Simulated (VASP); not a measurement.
# YbB2 (P6/mmm) in VASP: settings compared

Aim: see how the results for YbB2 move with the level of theory and the settings. Levels: PBE, r2SCAN. Tasks: single point.

Program: VASP 6.6.1. These are calculated values, not measurements. Logs are shortened: lines on timing, memory, paths and dates and some standing lists are left out, and cuts for length are marked.

## (1) The cell of the first run

It takes space group P6/mmm (No. 191, hexagonal). The conventional cell has a = 3.250 Å, b = 3.250 Å, c = 3.732 Å, α = 90.00°, β = 90.00°, γ = 120.00°. Within 3.5 Å of Yb (site symmetry 6/mmm) lie 12 B at 2.65 Å and 6 Yb at 3.25 Å. Within 2.5 Å of B (site symmetry -6m2) lie 3 B at 1.88 Å.

## (2) Single point, PBE, collinear spin, ferromagnetic start

INCAR reads:

```
SYSTEM = YbB2
PREC = Accurate
ENCUT = 520
EDIFF = 1E-6
ISMEAR = 1
SIGMA = 0.1
LREAL = .FALSE.
LASPH = .TRUE.
NELM = 150
ALGO = Normal
ISIF = 2
LWAVE = .FALSE.
LCHARG = .TRUE.
ISPIN = 2
MAGMOM = 1 0 0
LORBIT = 11
LMAXMIX = 6
GGA = PE
LELF = .TRUE.
LVHAR = .TRUE.
NBANDS = 26
```

KPOINTS reads:

```
regular mesh
0
G
  8 8 7
  0 0 0
```

POSCAR reads:

```
YbB2
1.0
    3.2503000000      0.0000000000      0.0000000000
   -1.6251500000      2.8148423699      0.0000000000
    0.0000000000      0.0000000000      3.7315000000
Yb B
1 2
Direct
    0.0000000000      0.0000000000      0.0000000000
    0.6666666667      0.3333333333      0.5000000000
    0.3333333333      0.6666666667      0.5000000000
```

Potentials or basis: VASP PAW PBE potentials, release 64 (Yb, B).

The run is started by

```bash
cat potpaw_PBE.64/Yb/POTCAR potpaw_PBE.64/B/POTCAR > POTCAR
mpirun -np 1 vasp_std > vasp.out
```

OUTCAR:

```text
SYSTEM = YbB2
   PREC = Accurate
   ENCUT = 520
   EDIFF = 1E-6
   ISMEAR = 1
   LREAL = .FALSE.
   LASPH = .TRUE.
   NELM = 150
   ISIF = 2
   ISPIN = 2
   LORBIT = 11
   GGA = PE

 ion  position               nearest neighbor table
   1  0.000  0.000  0.000-   2 2.65   3 2.65   2 2.65   3 2.65   3 2.65   3 2.65   2 2.65   2 2.65
                             2 2.65   2 2.65   3 2.65   3 2.65
   2  0.667  0.333  0.500-   3 1.88   3 1.88   3 1.88   1 2.65   1 2.65   1 2.65   1 2.65   1 2.65
                             1 2.65
   3  0.333  0.667  0.500-   2 1.88   2 1.88   2 1.88   1 2.65   1 2.65   1 2.65   1 2.65   1 2.65
                             1 2.65

  LATTYP: Found a hexagonal cell.
 ALAT       =     3.2503000000
 C/A-ratio  =     1.1480478725

  Lattice vectors:

 A1 = (   3.2503000000,   0.0000000000,   0.0000000000)
 A2 = (  -1.6251500000,   2.8148423699,   0.0000000000)
 A3 = (   0.0000000000,   0.0000000000,   3.7315000000)

Analysis of symmetry for initial positions (statically):
=====================================================================
 Subroutine PRICEL returns:
 Original cell was already a primitive cell.

 Routine SETGRP: Setting up the symmetry group for a
 hexagonal supercell.

 Subroutine GETGRP returns: Found 24 space group operations
 (whereof 24 operations were pure point group operations)
 out of a pool of 24 trial point group operations.

The static configuration has the point symmetry D_6h.

Analysis of symmetry for dynamics (positions and initial velocities):
=====================================================================
 Subroutine PRICEL returns:
 Original cell was already a primitive cell.

 Routine SETGRP: Setting up the symmetry group for a
 hexagonal supercell.

 Subroutine GETGRP returns: Found 24 space group operations
 (whereof 24 operations were pure point group operations)
 out of a pool of 24 trial point group operations.

The dynamic configuration has the point symmetry D_6h.

Analysis of structural, dynamic, and magnetic symmetry:
=====================================================================
 Subroutine PRICEL returns:
 Original cell was already a primitive cell.

 Routine SETGRP: Setting up the symmetry group for a
 hexagonal supercell.

 Subroutine GETGRP returns: Found 24 space group operations
 (whereof 24 operations were pure point group operations)
 out of a pool of 24 trial point group operations.

The overall configuration has the point symmetry D_6h.

 Subroutine INISYM returns: Found 24 space group operations
 (whereof 24 operations are pure point group operations),
 and found     1 'primitive' translations

----------------------------------------------------------------------------------------

                                     Primitive cell

  volume of cell :      34.1398

  direct lattice vectors                    reciprocal lattice vectors
     3.250300000  0.000000000  0.000000000     0.307663908  0.177629840  0.000000000
    -1.625150000  2.814842370  0.000000000     0.000000000  0.355259680  0.000000000
     0.000000000  0.000000000  3.731500000     0.000000000  0.000000000  0.267988744

  length of vectors
     3.250300000  3.250300000  3.731500000     0.355259680  0.355259680  0.267988744

  position of ions in fractional coordinates (direct lattice)
     0.000000000  0.000000000  0.000000000
     0.666666667  0.333333333  0.500000000
     0.333333333  0.666666667  0.500000000

  ion indices of the primitive-cell ions
   primitive index   ion index
                 1           1
                 2           2
                 3           3

----------------------------------------------------------------------------------------

 KPOINTS: regular mesh

Automatic generation of k-mesh.
 Grid dimensions read from file:
 generate k-points for:    8    8    7

 Generating k-lattice:

  Cartesian coordinates                     Fractional coordinates (reciprocal lattice)
     0.038457988  0.022203730  0.000000000     0.125000000  0.000000000  0.000000000
     0.000000000  0.044407460  0.000000000     0.000000000  0.125000000  0.000000000
     0.000000000  0.000000000  0.038284106     0.000000000  0.000000000  0.142857143

  Length of vectors
     0.044407460  0.044407460  0.038284106

  Shift w.r.t. Gamma in fractional coordinates (k-lattice)
     0.000000000  0.000000000  0.000000000

 Subroutine IBZKPT returns following result:
 ===========================================

 Found     40 irreducible k-points:

 Following reciprocal coordinates:
            Coordinates               Weight
  0.000000  0.000000  0.000000      1.000000
  0.125000  0.000000  0.000000      6.000000
  0.250000  0.000000  0.000000      6.000000
  0.375000  0.000000  0.000000      6.000000
  0.500000  0.000000  0.000000      3.000000
  0.125000  0.125000  0.000000      6.000000
[... 16 lines left out ...]
  0.250000  0.000000  0.285714     12.000000
  0.375000  0.000000  0.285714     12.000000
 [... further k-points ...]
   k-points           NKPTS =     40   k-points in BZ     NKDIM =     40   number of bands    NBANDS=     26
   number of dos      NEDOS =    301   number of ions     NIONS =      3
   total plane-waves  NPLWV =  16128
   dimension x,y,z NGX =    24 NGY =   24 NGZ =   28
   dimension x,y,z NGXF=    48 NGYF=   48 NGZF=   56
   ions per type =               1   2
   NGX,Y,Z   is equivalent  to a cutoff of  12.28, 12.28, 12.47 a.u.
   NGXF,Y,Z  is equivalent  to a cutoff of  24.55, 24.55, 24.95 a.u.
 SYSTEM =  YbB2
   PREC   = accura    normal or accurate (medium, high low for compatibility)
   ISTART =      0    job   : 0-new  1-cont  2-samecut
   ICHARG =      2    charge: 1-file 2-atom 10-const
   ISPIN  =      2    spin polarized calculation?
   LNONCOLLINEAR =      F non collinear calculations
   LSORBIT =      F    spin-orbit coupling
   LASPH  =      T    aspherical Exc in radial PAW
   ENCUT  =  520.0 eV  38.22 Ry    6.18 a.u.   6.04  6.04  6.94*2*pi/ulx,y,z
   NELM   =    150;   NELMIN=  2; NELMDL= -5     # of ELM steps
   EDIFF  = 0.1E-05   stopping-criterion for ELM
   LREAL  =      F    real-space projection
   EDIFFG = 0.1E-04   stopping-criterion for IOM
   NSW    =      0    number of steps for IOM
   IBRION =     -1    ionic relax: 0-MD 1-quasi-New 2-CG
   NFREE  =      0    steps in history (QN), initial steepest desc. (CG)
   ISIF   =      2    stress and relaxation
   ISYM   =      2    0-nonsym 1-usesym 2-fastsym
   POTIM  = 0.5000    time-step for ionic-motion
   TEBEG  =    0.0;   TEEND  =   0.0 temperature during run
   PSTRESS=    0.0 pullay stress
   NELECT =      30.0000    total number of electrons
   NUPDOWN=      -1.0000    fix difference up-down
   EMIN   =  10.00;   EMAX   =-10.00  energy-range for DOS
   EFERMI =   0.00;   METHOD = LEGACY
   ISMEAR =     1;   SIGMA  =   0.10  broadening in eV -4-tet -1-fermi 0-gaus
   EFERMI_NEDOS =   21; number of points for ismear=-14 and -15
   IALGO  =     38    algorithm
   IMIX   =      4    mixing-type and parameters
     AMIX     =   0.40;   BMIX     =  1.00
     AMIX_MAG =   1.60;   BMIX_MAG =  1.00
  volume/ion in A,a.u.               =      11.38        76.80
  Fermi-wavevector in a.u.,A,eV,Ry     =   1.568056  2.963196 33.454003  2.458800
  Thomas-Fermi vector in A             =   2.670144
   LORBIT       =     11    0 simple, 1 ext, 2 COOP (PROOUT), +10 PAW based schemes
   GGA     = PE    functional components
   LHFCALC =     F    Hartree Fock is set to
   AEXX    =    0.0000 exact exchange contribution
   IVDW    =     0    specifies the selected vdW correction
   LEPSILON=     F    determine dielectric tensor
   LRPA    =     F    only Hartree local field effects (RPA)
 spin polarized calculation
 Methfessel and Paxton  Order N= 1 SIGMA  =   0.10
  energy-cutoff  :      520.00
  volume of cell :       34.14
 maximum number of plane-waves:       934
   NGX = 13   NGY = 13   NGZ = 13

 number of electron      30.0000000 magnetization       0.0066348

 number of electron      30.0000000 magnetization      -0.0808578

 Free energy of the ion-electron system (eV)
  ---------------------------------------------------
  ext. energy  EPLUGINS =         0.00000000
  ---------------------------------------------------
  free energy    TOTEN  =       -18.09860986 eV

  energy without entropy =      -18.09928417  energy(sigma->0) =      -18.09883463

 E-fermi :   4.0605     XC(G=0): -12.3093

 val. band max:        4.0594104223   @ k =   0.1250   0.1250   0.0000
 cond. band min:       4.0622649548   @ k =   0.2500   0.0000   0.0000
 fundamental gap:      0.0028545325
 Fermi energy:         4.0605017707

 spin component 1

 k-point     1 :       0.0000    0.0000    0.0000
  band No.  band energies     occupation
      1     -46.7300      1.00000
      2     -18.9469      1.00000
      3     -18.5738      1.00000
      4     -18.5738      1.00000
      5      -7.0239      1.00000
      6       2.6068      1.00000
[... 18 lines left out ...]
     25      14.2702      0.00000
     26      21.1149      0.00000

 k-point     2 :       0.1250    0.0000    0.0000
  band No.  band energies     occupation
      1     -46.7206      1.00000
      2     -18.9200      1.00000
      3     -18.7269      1.00000
      4     -18.6062      1.00000
      5      -6.7082      1.00000
      6       2.4593      1.00000
[... 18 lines left out ...]
     25      15.1786      0.00000
     26      21.8639      0.00000

 k-point     3 :       0.2500    0.0000    0.0000
  band No.  band energies     occupation
      1     -46.6978      1.00000
      2     -19.0769      1.00000
      3     -18.8544      1.00000
      4     -18.6834      1.00000
      5      -5.8404      1.00000
      6       0.6672      1.00000
[... 572 lines left out ...]
 k-point    23 :       0.2500    0.0000    0.2857
  band No.  band energies     occupation
      1     -46.6941      1.00000
      2     -19.0615      1.00000
      3     -19.0173      1.00000
      4     -18.6683      1.00000
      5      -5.1589      1.00000
      6       0.3637      1.00000
[... 18 lines left out ...]
     25      18.2645      0.00000
     26      21.4718      0.00000

 k-point    24 :       0.3750    0.0000    0.2857
  band No.  band energies     occupation
      1     -46.6713      1.00000
      2     -19.3719      1.00000
      3     -18.9424      1.00000
      4     -18.7419      1.00000
      5      -4.2991      1.00000
      6      -1.1857      1.00000
[... 18 lines left out ...]
     25      17.8908      0.00000
     26      18.8451      0.00000

 [... further k-points ...]

 spin component 2

 k-point     1 :       0.0000    0.0000    0.0000
  band No.  band energies     occupation
      1     -46.7594      1.00000
      2     -18.9675      1.00000
      3     -18.5936      1.00000
      4     -18.5936      1.00000
      5      -7.0313      1.00000
      6       2.5900      1.00000
[... 18 lines left out ...]
     25      14.2642      0.00000
     26      21.1072      0.00000

 k-point     2 :       0.1250    0.0000    0.0000
  band No.  band energies     occupation
      1     -46.7500      1.00000
      2     -18.9407      1.00000
      3     -18.7464      1.00000
      4     -18.6259      1.00000
      5      -6.7158      1.00000
      6       2.4459      1.00000
[... 18 lines left out ...]
     25      15.1714      0.00000
     26      21.8561      0.00000

 k-point     3 :       0.2500    0.0000    0.0000
  band No.  band energies     occupation
      1     -46.7273      1.00000
      2     -19.0956      1.00000
      3     -18.8752      1.00000
      4     -18.7030      1.00000
      5      -5.8483      1.00000
      6       0.6576      1.00000
[... 572 lines left out ...]
 k-point    23 :       0.2500    0.0000    0.2857
  band No.  band energies     occupation
      1     -46.7236      1.00000
      2     -19.0806      1.00000
      3     -19.0373      1.00000
      4     -18.6879      1.00000
      5      -5.1679      1.00000
      6       0.3560      1.00000
[... 18 lines left out ...]
     25      18.2553      0.00000
     26      21.4667      0.00000

 k-point    24 :       0.3750    0.0000    0.2857
  band No.  band energies     occupation
      1     -46.7009      1.00000
      2     -19.3902      1.00000
      3     -18.9629      1.00000
      4     -18.7614      1.00000
      5      -4.3080      1.00000
      6      -1.1940      1.00000
[... 18 lines left out ...]
     25      17.8820      0.00000
     26      18.8378      0.00000

 [... further k-points ...]
[... 5 lines left out ...]
  --------------------------------------------------------------------------------------
  -------------------------------------------------------------------------------------
  Total        0.0508410      0.0508410      1.8417581      0.0000000      0.0000000      0.0000000
  in kB        2.3859639      2.3859639     86.4335191      0.0000000      0.0000000      0.0000000
  external PRESSURE =      30.4018156 kB  Pullay stress =       0.0000000 kB

 VOLUME and BASIS-vectors are now :
 -----------------------------------------------------------------------------
  energy-cutoff  :      520.00
  volume of cell :       34.14
      direct lattice vectors                 reciprocal lattice vectors
     3.250300000  0.000000000  0.000000000     0.307663908  0.177629840  0.000000000
    -1.625150000  2.814842370  0.000000000     0.000000000  0.355259680  0.000000000
     0.000000000  0.000000000  3.731500000     0.000000000  0.000000000  0.267988744

 POSITION                                       TOTAL-FORCE (eV/Angst)
 -----------------------------------------------------------------------------------
      0.00000      0.00000      0.00000         0.000000      0.000000      0.000000
      1.62515      0.93828      1.86575        -0.000000      0.000000     -0.000000
     -0.00000      1.87656      1.86575         0.000000     -0.000000      0.000000
 -----------------------------------------------------------------------------------
    total drift:                               -0.000000      0.000000     -0.000000

  FREE ENERGIE OF THE ION-ELECTRON SYSTEM (eV)
  ---------------------------------------------------
  free  energy   TOTEN  =       -18.0986098579 eV

  energy  without entropy=      -18.0992841668  energy(sigma->0) =      -18.09883463

 total charge

# of ion       s       p       d       f       tot
--------------------------------------------------
    1        2.167   6.180   0.659  13.369  22.375
    2        0.669   1.157   0.000   0.000   1.827
    3        0.669   1.157   0.000   0.000   1.827
--------------------------------------------------
tot          3.505   8.495   0.659  13.369  26.028

 magnetization (x)

# of ion       s       p       d       f       tot
--------------------------------------------------
    1        0.000   0.000  -0.001  -0.067  -0.068
    2       -0.000  -0.003   0.000   0.000  -0.004
    3       -0.000  -0.003   0.000   0.000  -0.004
--------------------------------------------------
tot         -0.000  -0.007  -0.001  -0.067  -0.075
```

It took 91 s on 1 thread of Intel Xeon 6975P-C (Granite Rapids), shared host; peak memory 0.21 GiB.

Results:

```yaml
Free_energy: -18.0986 eV
Pressure: 3.0 GPa
Net_moment: -0.08 μB per cell
Site_moments: Yb -0.07; B -0.00 μB
Valence_electrons_inside_the_program's_atomic_spheres: Yb 22.38; B 1.83
```

Levels at points of the mesh, in eV from the Fermi level:
Spin up:
```
           k point  band 11  band 12  band 13  band 14  band 15  band 16  band 17  band 18  band 19  band 20
(0.00, 0.00, 0.00)    -0.41    -0.35    -0.35    -0.28    -0.17     0.19     6.17     6.69     6.69     6.87
(0.50, 0.00, 0.00)    -0.40    -0.32    -0.28    -0.24     0.08     0.11     3.74     5.95     7.19     7.98
```
Spin down:
```tsv
k point	band 11	band 12	band 13	band 14	band 15	band 16	band 17	band 18	band 19	band 20
(0.00, 0.00, 0.00)	-0.46	-0.42	-0.42	-0.33	-0.17	0.16	6.16	6.68	6.68	6.86
(0.50, 0.00, 0.00)	-0.46	-0.37	-0.35	-0.28	0.05	0.08	3.73	5.95	7.18	7.97
```

Caveat: the stress differs along the axes, from 0 to 9 GPa; spin-orbit coupling is left out, which moves the levels of the heavy elements. The state reached can hang on the start; a lower one may exist.

[end of part 1 of 3]
